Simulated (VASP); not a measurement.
**Se: electric field gradients with LDA**

The system is Se.

```xyz
3
Lattice="4.3662 0.0000 0.0000 -2.1831 3.7812 0.0000 0.0000 0.0000 5.0527" Properties=species:S:1:pos:R:3 pbc="T T T"
Se    0.9841    0.0000    1.6842
Se   -0.4921    0.8523    3.3684
Se    1.6910    2.9289    0.0000
```

This cell differs from its parent crystal: zz strain of +2 %.

```
Program                : VASP 6.6.1
Task                   : electric field gradients
Functional             : LDA
Potentials or basis    : VASP PAW LDA potentials, release 64 (Se)
Cutoff                 : 400 eV
k mesh                 : 6 × 6 × 5
Occupations            : fermi-dirac, width 0.03 eV
Spin                   : no spin polarisation
Dipole correction      : no
Further INCAR settings : ALGO = Normal; EDIFF = 1e-08; NBANDS = 16
```

- Pressure: -2.6 GPa
- Largest force: 0.045 eV/Å
- Band gap on the k mesh: 1.22 eV (least direct gap 1.23 eV)
- Largest electric field gradient by atom: Se -495.4 V/Å²

Forces on the atoms (eV/Å):
```
Se   0.045  0.000  0.000
Se  -0.023  0.039  0.000
Se  -0.023 -0.039  0.000
```

Levels at points of the mesh, in eV from the valence-band top:
| k point | band 5 | band 6 | band 7 | band 8 | band 9 | band 10 | band 11 | band 12 | band 13 | band 14 |
| --- | --- | --- | --- | --- | --- | --- | --- | --- | --- | --- |
| (0.00, 0.00, 0.00) | -3.64 | -3.51 | -1.81 | -1.81 | -0.25 | 1.81 | 1.81 | 2.24 | 5.95 | 6.44 |
| (0.50, 0.00, 0.00) | -4.52 | -3.23 | -2.80 | -1.62 | -0.86 | 1.88 | 2.31 | 4.06 | 5.23 | 7.62 |

Electric field gradients, principal values (V/Å²):
| atom | least | middle | greatest (by size) |
| --- | --- | --- | --- |
| 1 Se | 165.329 | 330.056 | -495.385 |
| 2 Se | 165.329 | 330.056 | -495.385 |
| 3 Se | 165.331 | 330.056 | -495.386 |

Run time: 25 s on 1 thread of AMD EPYC (Zen 4) (shared host), peak memory 0.12 GiB.

Caveat: the cell differs from its parent crystal (zz strain of +2 %); without QUAD_EFG the Cq values of the log hold for a quadrupole moment of 1 mb, not for the nuclei. A k mesh can miss the band edges.
